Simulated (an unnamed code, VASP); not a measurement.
## One calculation of Cd, two programs

The input INCAR:

```
PREC = Accurate ; ENCUT = 630
EDIFF = 1E-6 ; ISMEAR = -5
SIGMA = 0.05 ; LREAL = False
LASPH = True ; NELM = 200
ALGO = Normal ; ISIF = 2
LWAVE = False ; LCHARG = False
LNONCOLLINEAR = True ; MAGMOM = 0 0 0.5
LORBIT = 11 ; GGA = PS
NBANDS = 31 ; GGA_COMPAT = False
```

KPOINTS

```
regular mesh
0
Gamma
  10 10 10
```

File POSCAR:

```
Cd
1.0
   -1.8078026137      1.8078026137      1.8078026137
    1.8078026137     -1.8078026137      1.8078026137
    1.8078026137      1.8078026137     -1.8078026137
Cd
1
Direct
    0.0000000000      0.0000000000      0.0000000000
```

input.yaml

```yaml
crystal:
  lattice:
    - [-1.8078026137, 1.8078026137, 1.8078026137]
    - [1.8078026137, -1.8078026137, 1.8078026137]
    - [1.8078026137, 1.8078026137, -1.8078026137]
  atoms:
    - { symbol: Cd, position: [0.0, 0.0, 0.0], spin: 0.5, spin_axis: [0.0, 0.0, 0.5] }
hamiltonian:
  xc: pbesol
  pseudopotentials: { kind: paw, accuracy: stringent, xc_functional: pbe }
magnetization:
  noncollinear: true
  spin_orbit: false
kpoints:
  mp_grid: { grid: [10, 10, 10] }
scf:
  occupations: { method: tetrahedron }
output:
  forces: true
  stress: true
  write_density: true
  write_potential: true
  elf: true
  volumetric_format: npy
```

Alike in both runs: task single point; functional PBEsol; k mesh 10 × 10 × 10; occupations tetrahedron; non-collinear spin.

|  | VASP | unnamed code |
| --- | --- | --- |
| version | VASP 6.6.1 | unnamed code |
| potentials or method | VASP PAW PBE potentials, release 64 (Cd_sv_GW) | SSSP precision PAW |
| plane-wave cutoff (eV) | 630 | 1361 |
| valence electrons in the cell | 20 | 20 |

|  | VASP | unnamed code | unnamed code less VASP |
| --- | --- | --- | --- |
| gap on the k mesh at the Fermi level (eV) | none | none | - |
| pressure (GPa) | -4.1 | -3.9 | +0.22 |
| traceless stress, the component that is largest in VASP (GPa) | -0.37 | 0.00 | +0.373 |
| net moment per atom (μB) | 0.00 | 0.00 | 0.000 |

VASP's potentials were made for PBE, not for PBEsol. A gap of «none» marks a metal or a gap that the smearing closes.

How long it took:

- unnamed code: 57 s of wall time on 1 thread of an Arm Neoverse V1, started by `dft run input.yaml --threads 1 --pin off --max-ram 2560MiB --backend cpu --events-out ev --progress --plain --runs-dir out`.

Each run was timed once on a host shared with other jobs, which can slow it. A time includes anything else that the run computed. The unnamed code was a development build. These times show the scale of the cost.
